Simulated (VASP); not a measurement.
# MgSe (F-43m) in VASP: settings compared

The runs below take MgSe through single point, with PBE+D4, PBE.

All numbers are computed with VASP 6.6.1; they aren't measurements. Logs are shortened: lines on timing, memory, paths and dates and some standing lists are left out, and cuts for length are marked.

## Step 1: The cell of the first run

Symmetry: F-43m, No. 216, cubic system. The conventional cell has a = 5.938 Å, b = 5.938 Å, c = 5.938 Å, α = 90.00°, β = 90.00°, γ = 90.00°. Mg (site symmetry -43m) has 4 Se at 2.57 Å within 3.4 Å. Se (site symmetry -43m) has 4 Mg at 2.57 Å within 3.4 Å.

## Step 2: Single point, PBE+D4

INCAR

```
ALGO = Normal ; EDIFF = 1E-6
ENCUT = 600 ; GGA = PE
GGA_COMPAT = F ; ISIF = 2
ISMEAR = 0 ; ISYM = 0
IVDW = 13 ; LASPH = T
LCHARG = F ; LREAL = F
LWAVE = F ; NBANDS = 11
NELM = 120 ; PREC = Accurate
SIGMA = 0.1
```

KPOINTS

```
Automatic mesh
0
Gamma
  2 2 2
  0.5 0.5 0.5
```

POSCAR

```
MgSe
1.0
    0.0000000000      2.9689276942      2.9689276942
    2.9689276942      0.0000000000      2.9689276942
    2.9689276942      2.9689276942      0.0000000000
Mg Se
1 1
Direct
    0.0000000000      0.0000000000      0.0000000000
    0.2500000000      0.2500000000      0.2500000000
```

Potentials or basis: VASP PAW PBE potentials, release 64 (Mg, Se).

Command:

```bash
$ cat potpaw_PBE.64/Mg/POTCAR potpaw_PBE.64/Se/POTCAR > POTCAR
$ mpirun -np 1 vasp_std > vasp.out
```

OUTCAR:

```text
EDIFF = 1E-6
   ENCUT = 600
   GGA = PE
   ISIF = 2
   ISMEAR = 0
   ISYM = 0
   IVDW = 13
   LASPH = T
   LREAL = F
   NELM = 120
   PREC = Accurate

 ion  position               nearest neighbor table
   1  0.000  0.000  0.000-   2 2.57   2 2.57   2 2.57   2 2.57
   2  0.250  0.250  0.250-   1 2.57   1 2.57   1 2.57   1 2.57

IMPORTANT INFORMATION: All symmetrisations will be switched off!
NOSYMM: (Re-)initialisation of all symmetry stuff for point group C_1.

----------------------------------------------------------------------------------------

                                     Primitive cell

  volume of cell :      52.3394

  direct lattice vectors                    reciprocal lattice vectors
     0.000000000  2.968927694  2.968927694    -0.168410972  0.168410972  0.168410972
     2.968927694  0.000000000  2.968927694     0.168410972 -0.168410972  0.168410972
     2.968927694  2.968927694  0.000000000     0.168410972  0.168410972 -0.168410972

  length of vectors
     4.198697811  4.198697811  4.198697811     0.291696361  0.291696361  0.291696361

  position of ions in fractional coordinates (direct lattice)
     0.000000000  0.000000000  0.000000000
     0.250000000  0.250000000  0.250000000

  ion indices of the primitive-cell ions
   primitive index   ion index
                 1           1
                 2           2

----------------------------------------------------------------------------------------

 KPOINTS: Automatic mesh

Automatic generation of k-mesh.
 Grid dimensions read from file:
 generate k-points for:    2    2    2

 Generating k-lattice:

  Cartesian coordinates                     Fractional coordinates (reciprocal lattice)
    -0.084205486  0.084205486  0.084205486     0.500000000  0.000000000  0.000000000
     0.084205486 -0.084205486  0.084205486     0.000000000  0.500000000  0.000000000
     0.084205486  0.084205486 -0.084205486     0.000000000  0.000000000  0.500000000

  Length of vectors
     0.145848180  0.145848180  0.145848180

  Shift w.r.t. Gamma in fractional coordinates (k-lattice)
     0.500000000  0.500000000  0.500000000

 Subroutine IBZKPT returns following result:
 ===========================================

 Found     16 irreducible k-points:

 Following reciprocal coordinates:
            Coordinates               Weight
  0.250000  0.250000  0.250000      2.000000
  0.250000  0.000000  0.000000      2.000000
  0.000000  0.000000 -0.250000      2.000000
  0.000000  0.250000  0.000000      2.000000
 -0.250000  0.250000  0.250000      2.000000
  0.250000 -0.250000  0.250000      2.000000
  0.250000  0.250000 -0.250000      2.000000
  0.250000  0.000000  0.500000      2.000000
 -0.250000  0.500000  0.500000      2.000000
  0.250000  0.500000  0.000000      2.000000
  0.000000  0.500000 -0.250000      2.000000
  0.500000  0.000000 -0.250000      2.000000
  0.500000  0.500000  0.250000      2.000000
  0.500000 -0.250000  0.500000      2.000000
  0.000000  0.250000  0.500000      2.000000
  0.500000  0.250000  0.000000      2.000000
   k-points           NKPTS =     16   k-points in BZ     NKDIM =     16   number of bands    NBANDS=     11
   number of dos      NEDOS =    301   number of ions     NIONS =      2
   total plane-waves  NPLWV =  46656
   dimension x,y,z NGX =    36 NGY =   36 NGZ =   36
   dimension x,y,z NGXF=    72 NGYF=   72 NGZF=   72
   ions per type =               1   1
   NGX,Y,Z   is equivalent  to a cutoff of  14.25, 14.25, 14.25 a.u.
   NGXF,Y,Z  is equivalent  to a cutoff of  28.51, 28.51, 28.51 a.u.
 SYSTEM =  unknown system
   PREC   = accura    normal or accurate (medium, high low for compatibility)
   ISTART =      0    job   : 0-new  1-cont  2-samecut
   ICHARG =      2    charge: 1-file 2-atom 10-const
   ISPIN  =      1    spin polarized calculation?
   LNONCOLLINEAR =      F non collinear calculations
   LSORBIT =      F    spin-orbit coupling
   LASPH  =      T    aspherical Exc in radial PAW
   ENCUT  =  600.0 eV  44.10 Ry    6.64 a.u.   8.39  8.39  8.39*2*pi/ulx,y,z
   NELM   =    120;   NELMIN=  2; NELMDL= -5     # of ELM steps
   EDIFF  = 0.1E-05   stopping-criterion for ELM
   LREAL  =      F    real-space projection
   EDIFFG = 0.1E-04   stopping-criterion for IOM
   NSW    =      0    number of steps for IOM
   IBRION =     -1    ionic relax: 0-MD 1-quasi-New 2-CG
   NFREE  =      0    steps in history (QN), initial steepest desc. (CG)
   ISIF   =      2    stress and relaxation
   ISYM   =      0    0-nonsym 1-usesym 2-fastsym
   POTIM  = 0.5000    time-step for ionic-motion
   TEBEG  =    0.0;   TEEND  =   0.0 temperature during run
   PSTRESS=    0.0 pullay stress
   NELECT =       8.0000    total number of electrons
   NUPDOWN=      -1.0000    fix difference up-down
   EMIN   =  10.00;   EMAX   =-10.00  energy-range for DOS
   EFERMI =   0.00;   METHOD = LEGACY
   ISMEAR =     0;   SIGMA  =   0.10  broadening in eV -4-tet -1-fermi 0-gaus
   EFERMI_NEDOS =   21; number of points for ismear=-14 and -15
   IALGO  =     38    algorithm
   IMIX   =      4    mixing-type and parameters
     AMIX     =   0.40;   BMIX     =  1.00
     AMIX_MAG =   1.60;   BMIX_MAG =  1.00
  volume/ion in A,a.u.               =      26.17       176.60
  Fermi-wavevector in a.u.,A,eV,Ry     =   0.875310  1.654096 10.424342  0.766168
  Thomas-Fermi vector in A             =   1.994963
   LORBIT       =      0    0 simple, 1 ext, 2 COOP (PROOUT), +10 PAW based schemes
   GGA     = PE    functional components
   LHFCALC =     F    Hartree Fock is set to
   AEXX    =    0.0000 exact exchange contribution
   IVDW    =    13    specifies the selected vdW correction
   LEPSILON=     F    determine dielectric tensor
   LRPA    =     F    only Hartree local field effects (RPA)
 non-spin polarized calculation
 Gauss-broadening in eV      SIGMA  =   0.10
  energy-cutoff  :      600.00
  volume of cell :       52.34
 maximum number of plane-waves:      1757
 NGX is ok and might be reduce to    36
   NGX = 17   NGY = 17   NGZ = 17

 number of electron       8.0000000 magnetization

 Free energy of the ion-electron system (eV)
  ---------------------------------------------------
  ext. energy  EPLUGINS =         0.00000000
  ---------------------------------------------------
[... 62 lines left out ...]
      8       8.0856      0.00000
      9      10.4436      0.00000
     10      10.4436      0.00000
     11      11.5999      0.00000

 k-point     5 :      -0.2500    0.2500    0.2500
  band No.  band energies     occupation
      1     -10.2507      2.00000
      2      -2.0660      2.00000
      3      -0.7008      2.00000
      4      -0.0668      2.00000
      5       5.3340      0.00000
      6       7.1007      0.00000
      7       8.4864      0.00000
      8       9.3039      0.00000
      9      11.4848      0.00000
     10      13.4370      0.00000
     11      14.4506      0.00000

 k-point     6 :       0.2500   -0.2500    0.2500
  band No.  band energies     occupation
      1     -10.2507      2.00000
      2      -2.0660      2.00000
      3      -0.7008      2.00000
      4      -0.0668      2.00000
      5       5.3340      0.00000
      6       7.1007      0.00000
      7       8.4864      0.00000
      8       9.3039      0.00000
      9      11.4848      0.00000
     10      13.4370      0.00000
     11      14.4506      0.00000

 k-point     7 :       0.2500    0.2500   -0.2500
  band No.  band energies     occupation
      1     -10.2507      2.00000
      2      -2.0660      2.00000
      3      -0.7008      2.00000
      4      -0.0668      2.00000
      5       5.3340      0.00000
      6       7.1007      0.00000
      7       8.4864      0.00000
      8       9.3039      0.00000
      9      11.4848      0.00000
     10      13.4370      0.00000
     11      14.4506      0.00000

 k-point     8 :       0.2500    0.0000    0.5000
  band No.  band energies     occupation
      1     -10.2507      2.00000
      2      -2.0660      2.00000
      3      -0.7008      2.00000
      4      -0.0668      2.00000
      5       5.3340      0.00000
      6       7.1007      0.00000
      7       8.4864      0.00000
      8       9.3039      0.00000
      9      11.4848      0.00000
     10      13.4370      0.00000
     11      14.4506      0.00000

 k-point     9 :      -0.2500    0.5000    0.5000
  band No.  band energies     occupation
      1     -10.2507      2.00000
      2      -2.0660      2.00000
      3      -0.7008      2.00000
      4      -0.0668      2.00000
      5       5.3340      0.00000
      6       7.1007      0.00000
      7       8.4864      0.00000
      8       9.3039      0.00000
      9      11.4848      0.00000
     10      13.4370      0.00000
     11      14.4506      0.00000

 k-point    10 :       0.2500    0.5000    0.0000
  band No.  band energies     occupation
      1     -10.2507      2.00000
      2      -2.0660      2.00000
      3      -0.7008      2.00000
      4      -0.0668      2.00000
      5       5.3340      0.00000
      6       7.1007      0.00000
      7       8.4864      0.00000
      8       9.3039      0.00000
      9      11.4848      0.00000
     10      13.4370      0.00000
     11      14.4506      0.00000

 k-point    11 :       0.0000    0.5000   -0.2500
  band No.  band energies     occupation
      1     -10.2507      2.00000
      2      -2.0660      2.00000
      3      -0.7008      2.00000
      4      -0.0668      2.00000
      5       5.3340      0.00000
      6       7.1007      0.00000
      7       8.4864      0.00000
      8       9.3039      0.00000
      9      11.4848      0.00000
     10      13.4370      0.00000
     11      14.4506      0.00000

 k-point    12 :       0.5000    0.0000   -0.2500
  band No.  band energies     occupation
      1     -10.2507      2.00000
      2      -2.0660      2.00000
      3      -0.7008      2.00000
      4      -0.0668      2.00000
      5       5.3340      0.00000
      6       7.1007      0.00000
      7       8.4864      0.00000
      8       9.3039      0.00000
      9      11.4848      0.00000
     10      13.4370      0.00000
     11      14.4506      0.00000

 k-point    13 :       0.5000    0.5000    0.2500
  band No.  band energies     occupation
      1     -10.2507      2.00000
      2      -2.0660      2.00000
      3      -0.7008      2.00000
      4      -0.0668      2.00000
      5       5.3340      0.00000
      6       7.1007      0.00000
      7       8.4864      0.00000
      8       9.3039      0.00000
      9      11.4848      0.00000
     10      13.4370      0.00000
     11      14.4506      0.00000

 k-point    14 :       0.5000   -0.2500    0.5000
  band No.  band energies     occupation
      1     -10.2507      2.00000
      2      -2.0660      2.00000
      3      -0.7008      2.00000
      4      -0.0668      2.00000
      5       5.3340      0.00000
      6       7.1007      0.00000
      7       8.4864      0.00000
      8       9.3039      0.00000
      9      11.4848      0.00000
     10      13.4370      0.00000
     11      14.4506      0.00000

 k-point    15 :       0.0000    0.2500    0.5000
  band No.  band energies     occupation
      1     -10.2507      2.00000
      2      -2.0660      2.00000
      3      -0.7008      2.00000
      4      -0.0668      2.00000
      5       5.3340      0.00000
      6       7.1007      0.00000
      7       8.4864      0.00000
      8       9.3039      0.00000
      9      11.4848      0.00000
     10      13.4370      0.00000
     11      14.4506      0.00000

 k-point    16 :       0.5000    0.2500    0.0000
  band No.  band energies     occupation
      1     -10.2507      2.00000
      2      -2.0660      2.00000
      3      -0.7008      2.00000
      4      -0.0668      2.00000
      5       5.3340      0.00000
      6       7.1007      0.00000
      7       8.4864      0.00000
      8       9.3039      0.00000
      9      11.4848      0.00000
     10      13.4370      0.00000
     11      14.4506      0.00000

------------------------ aborting loop because EDIFF is reached ----------------------------------------

  DFT-D4 for vdW energy calculation

  Edisp (eV):   -0.46586

  FORCE on cell =-STRESS in cart. coord.  units (eV):
  Direction    XX          YY          ZZ          XY          YZ          ZX
  --------------------------------------------------------------------------------------
  -------------------------------------------------------------------------------------
  Total      -0.05204    -0.05205    -0.05205     0.00003     0.00001    -0.00001
  in kB      -1.59298    -1.59336    -1.59322     0.00078     0.00038    -0.00031
  external pressure =       -1.59 kB  Pullay stress =        0.00 kB

 VOLUME and BASIS-vectors are now :
 -----------------------------------------------------------------------------
  energy-cutoff  :      600.00
  volume of cell :       52.34
      direct lattice vectors                 reciprocal lattice vectors
     0.000000000  2.968927694  2.968927694    -0.168410972  0.168410972  0.168410972
     2.968927694  0.000000000  2.968927694     0.168410972 -0.168410972  0.168410972
     2.968927694  2.968927694  0.000000000     0.168410972  0.168410972 -0.168410972

 POSITION                                       TOTAL-FORCE (eV/Angst)
 -----------------------------------------------------------------------------------
      0.00000      0.00000      0.00000         0.000002      0.000004     -0.000007
      1.48446      1.48446      1.48446        -0.000002     -0.000004      0.000007
 -----------------------------------------------------------------------------------
    total drift:                               -0.000003     -0.000006      0.000011

  FREE ENERGIE OF THE ION-ELECTRON SYSTEM (eV)
  ---------------------------------------------------
  free  energy   TOTEN  =        -7.9601259108 eV

  energy  without entropy=       -7.9601259108  energy(sigma->0) =       -7.96012591
```

It used 55 s of CPU time on 1 thread of AMD EPYC 7R13 Processor (Zen 3) (shared host).

Results:

```
Free energy                : -7.9601 eV
Pressure                   : -0.2 GPa
Band gap on the k mesh     : 4.39 eV, direct
Dispersion energy per atom : -0.233 eV
```

Levels at points of the mesh, in eV from the valence-band top:
```
           k point  band 1  band 2  band 3  band 4  band 5  band 6  band 7  band 8
(0.25, 0.25, 0.25)  -11.15   -1.78    0.00    0.00    4.39    7.37    7.57    7.57
```

Caveat: the k points lie up to 0.92 Å⁻¹ apart. PBE gaps usually lie below the measured ones, often by a third to a half.

## Step 3: Single point, PBE

This run uses another cell than the first one, of 22.95 Å³/atom, 0.877 times its volume.

INCAR

```
SYSTEM = MgSe
  ALGO = Normal
  EDIFF = 1E-6
  ENCUT = 600
  GGA = PE
  GGA_COMPAT = .False.
  ISIF = 2
  ISMEAR = 0
  LASPH = .True.
  LCHARG = .False.
  LREAL = .False.
  LWAVE = .False.
  NBANDS = 11
  NELM = 120
  PREC = Accurate
  SIGMA = 0.1
```

KPOINTS

```
k-points
0
Gamma
  4 4 4
  0 0 0
```

POSCAR

```
MgSe
1.0
    0.0000000000      2.8418391000      2.8418391000
    2.8418391000      0.0000000000      2.8418391000
    2.8418391000      2.8418391000      0.0000000000
Mg Se
1 1
Direct
    0.0000000000      0.0000000000      0.0000000000
    0.2500000000      0.2500000000      0.2500000000
```

Potentials or basis: VASP PAW PBE potentials, release 64 (Mg, Se).

Command:

```bash
$ cat potpaw_PBE.64/Mg/POTCAR potpaw_PBE.64/Se/POTCAR > POTCAR
$ mpirun -np 1 vasp_std > vasp.out
```

It used 11 s of CPU time on 1 thread of AMD EPYC 7R13 Processor (Zen 3) (shared host).

It converged, with:

```
Free energy            : -7.2776 eV
Pressure               : 10.2 GPa
Band gap on the k mesh : 3.26 eV, direct
```

Levels at points of the mesh, in eV from the valence-band top:
```tsv
k point	band 2	band 3	band 4	band 5	band 6	band 7
(0.00, 0.00, 0.00)	0.00	0.00	0.00	3.26	7.45	7.45
(0.50, 0.00, 0.00)	-3.72	-0.42	-0.42	4.66	7.10	7.10
(0.50, 0.50, 0.00)	-3.37	-1.30	-1.30	3.26	5.03	12.06
```

Caveat: the k points lie up to 0.48 Å⁻¹ apart.

## Step 4: Single point, PBE

This run uses another cell than the first one, of 20.44 Å³/atom, 0.781 times its volume.

INCAR

```
SYSTEM = MgSe
ALGO = Normal ; EDIFF = 1E-6
ENCUT = 600 ; GGA = PE
GGA_COMPAT = .False. ; ISIF = 2
ISMEAR = 0 ; LASPH = .True.
LCHARG = .False. ; LREAL = .False.
LWAVE = .False. ; NBANDS = 11
NELM = 120 ; PREC = Accurate
SIGMA = 0.1
```

KPOINTS is that of step 3.

POSCAR

```
MgSe
1.0
    0.0000000000      2.7341140846      2.7341140846
    2.7341140846      0.0000000000      2.7341140846
    2.7341140846      2.7341140846      0.0000000000
Mg Se
1 1
Direct
    0.0000000000      0.0000000000      0.0000000000
    0.2500000000      0.2500000000      0.2500000000
```

Command:

```bash
$ cat potpaw_PBE.64/Mg/POTCAR potpaw_PBE.64/Se/POTCAR > POTCAR
$ mpirun -np 1 vasp_std > vasp.out
```

It used 14 s of CPU time on 1 thread of AMD EPYC 7R13 Processor (Zen 3), on a shared host.

The run converged. Its results:

```yaml
Free_energy: -6.7872 eV
Pressure: 22.1 GPa
Band_gap_on_the_k_mesh: 3.07 eV, indirect (least direct gap 3.85 eV)
```

Levels at points of the mesh, in eV from the valence-band top:
| k point | band 1 | band 2 | band 3 | band 4 | band 5 | band 6 | band 7 | band 8 | band 9 |
| --- | --- | --- | --- | --- | --- | --- | --- | --- | --- |
| (0.00, 0.00, 0.00) | -12.58 | 0.00 | 0.00 | 0.00 | 3.85 | 7.74 | 7.74 | 7.74 | 10.88 |
| (0.50, 0.00, 0.00) | -11.60 | -4.23 | -0.47 | -0.47 | 5.05 | 7.22 | 7.22 | 9.07 | 13.62 |
| (0.50, 0.50, 0.00) | -11.28 | -3.79 | -1.49 | -1.49 | 3.07 | 5.11 | 13.12 | 13.12 | 13.36 |

Caveat: the k points lie up to 0.50 Å⁻¹ apart.

## Step 5: Single point, PBE

INCAR

```
SYSTEM = MgSe
ALGO = Normal
EDIFF = 1E-6
ENCUT = 600
GGA = PE
GGA_COMPAT = .FALSE.
ISIF = 2
ISMEAR = 0
LASPH = .TRUE.
LCHARG = .FALSE.
LREAL = .FALSE.
LWAVE = .FALSE.
NBANDS = 11
NELM = 120
PREC = Accurate
SIGMA = 0.1
```

KPOINTS

```
k-points
0
G
  4 4 4
  0 0 0
```

POSCAR

```
MgSe
1.0
    0.0000000000      2.9689276942      2.9689276942
    2.9689276942      0.0000000000      2.9689276942
    2.9689276942      2.9689276942      0.0000000000
Mg Se
1 1
Direct
    0.0000000000      0.0000000000      0.0000000000
    0.2500000000      0.2500000000      0.2500000000
```

Command:

```bash
$ cat potpaw_PBE.64/Mg/POTCAR potpaw_PBE.64/Se/POTCAR > POTCAR
$ mpirun -np 1 vasp_std > vasp.out
```

It used 16 s of CPU time on 1 thread of AMD EPYC 7R13 Processor (Zen 3), on a shared host.

It converged, with:

| Item | Value |
| --- | --- |
| Free energy | -7.4924 eV |
| Pressure | 1.4 GPa |
| Band gap on the k mesh | 2.65 eV, direct |

Levels at points of the mesh, in eV from the valence-band top:
| k point | band 1 | band 2 | band 3 | band 4 | band 5 | band 6 | band 7 | band 8 | band 9 |
| --- | --- | --- | --- | --- | --- | --- | --- | --- | --- |
| (0.00, 0.00, 0.00) | -11.61 | 0.00 | 0.00 | 0.00 | 2.65 | 7.12 | 7.12 | 7.12 | 10.29 |
| (0.50, 0.00, 0.00) | -11.05 | -3.22 | -0.37 | -0.37 | 4.23 | 6.93 | 6.93 | 8.20 | 11.60 |
| (0.50, 0.50, 0.00) | -10.86 | -2.95 | -1.11 | -1.11 | 3.42 | 4.89 | 10.75 | 11.30 | 11.30 |

Caveat: the k points lie up to 0.46 Å⁻¹ apart. Expect the measured gap to be larger: semilocal functionals such as PBE lack the derivative discontinuity.

## Step 6: The runs side by side

| level | cell | k mesh | gap on the mesh (eV) | pressure (GPa) |
| --- | --- | --- | --- | --- |
| PBE+D4 | a = 4.199 Å, angles 60.0°, 2 atoms | 2 × 2 × 2, shifted | 4.39 | -0.2 |
| PBE | a = 4.019 Å, angles 60.0°, 2 atoms | 4 × 4 × 4 | 3.26 | 10.2 |
| PBE | a = 3.867 Å, angles 60.0°, 2 atoms | 4 × 4 × 4 | 3.07 | 22.1 |
| PBE | a = 4.199 Å, angles 60.0°, 2 atoms | 4 × 4 × 4 | 2.65 | 1.4 |

Alike in all rows: task single point; potentials or basis VASP PAW PBE potentials, release 64 (Mg, Se); no spin polarisation; cutoff (eV) 600; smearing gaussian 0.1 eV.

Caveats: all runs use coarse meshes.

Total energies depend on the potentials used, so only differences within one code and one set of settings carry meaning.
